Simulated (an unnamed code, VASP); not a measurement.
**ScTiN2: VASP beside the unnamed code**

File INCAR:

```
SYSTEM = ScTiN2
PREC     = Accurate       ! precision mode
ENCUT    = 600            ! plane-wave cutoff, eV
EDIFF    = 1E-6           ! SCF threshold, eV
ISMEAR   = 0              ! smearing method
SIGMA    = 0.1            ! smearing width, eV
LREAL    = .FALSE.        ! projectors in reciprocal space
LASPH    = .TRUE.         ! aspherical terms in the spheres
NELM     = 150            ! most SCF steps
ALGO     = Normal         ! electronic algorithm
ISIF     = 3              ! what is computed and relaxed
LWAVE    = .FALSE.        ! write WAVECAR
LCHARG   = .FALSE.        ! write CHGCAR
ISPIN    = 2              ! spin polarisation
MAGMOM   = 0 1 0 0        ! initial moments
LORBIT   = 11             ! projections on sites
LMAXMIX  = 4              ! l up to which the mixer works
GGA      = PE             ! functional
IBRION   = 2              ! ionic algorithm
NSW      = 90             ! ionic steps
EDIFFG   = -0.04          ! ionic threshold
```

The input KPOINTS:

```
regular mesh
0
G
  6 6 4
  0 0 0
```

Contents of POSCAR:

```
ScTiN2
1.0
    3.4609044800      0.0000000000      0.0000000000
    0.0000000000      3.4609044800      0.0000000000
    0.0000000000      0.0000000000      4.7232243000
Sc Ti N
1 1 2
Direct
    0.5000000000      0.5000000000      0.5000000000
    0.0000000000      0.0000000000      0.0000000000
    0.0000000000      0.0000000000      0.5000000000
    0.5000000000      0.5000000000      0.0000000000
```

Input for the unnamed code:

```yaml
crystal:
  lattice:
    - [3.46090448, 0.0, 0.0]
    - [0.0, 3.46090448, 0.0]
    - [0.0, 0.0, 4.7232243]
  atoms:
    - { symbol: Sc, position: [0.5, 0.5, 0.5] }
    - { symbol: Ti, position: [0.0, 0.0, 0.0], spin: 1.0 }
    - { symbol: "N", position: [0.0, 0.0, 0.5] }
    - { symbol: "N", position: [0.5, 0.5, 0.0] }
basis:
  ecutwfc: 420
kpoints:
  mp_grid: { grid: [6, 6, 4] }
hamiltonian:
  xc: pbe
scf:
  occupations: { method: gaussian, width: 0.1 }
  lower_state_search: "off"
output:
  forces: true
  stress: true
  eigenvalues: true
  populations: true
magnetization:
  spin_polarized: true
relax:
  adjacent_minimum: "off"
  f_tol: 0.04
  max_steps: 70
  cell: { stress_tol: 0.4 }
```

Change from the starting cell: species swapped into the LiNdSe2 type (P4/mmm, No. 123).

Alike in both runs: task relaxation of cell and atoms; functional PBE; k mesh 6 × 6 × 4; occupations gaussian, width 0.1 eV; collinear spin.

```csv
,VASP,unnamed code
version,VASP 6.6.1,unnamed code
potentials or method,"VASP PAW PBE potentials, release 64 (Sc_sv, Ti_sv, N), cutoff 600 eV","scalar-relativistic, plane waves, PAW"
valence electrons in the cell,33,33
```

|  | VASP | unnamed code | unnamed code less VASP |
| --- | --- | --- | --- |
| gap on the k mesh at the Fermi level, each at its own relaxed structure (eV) | none | none | - |
| net moment per atom (μB) | 0.00 | 0.00 | 0.000 |
| relaxed volume (Å³/atom) | 10.47 | 10.43 | -0.036 |
| relaxed cell length with the largest relative difference (Å) | 3.089 | 3.085 | -0.0043 |

A gap of «none» marks a metal or a gap that the smearing closes. The unnamed code's warnings: seeded moment not kept.

Noted on VASP's run: the volume moved by over 15 %.

Run times:

|  | VASP | unnamed code |
| --- | --- | --- |
| wall time | not given | 49 s |
| run on | 1 core | 1 thread |
| processor | Intel Xeon 8259CL | Arm Neoverse V1 |
| launch command | `mpirun -np 1 vasp_std > vasp.out` | `dft run input.yaml --threads 1 --pin off --max-ram 2560MiB --backend cpu --events-out ev --progress --plain --runs-dir out` |

Each run was timed once on a host shared with other jobs, which can slow it. The unnamed code's time covers its whole relaxation, of 8 steps. The unnamed code was a development build.
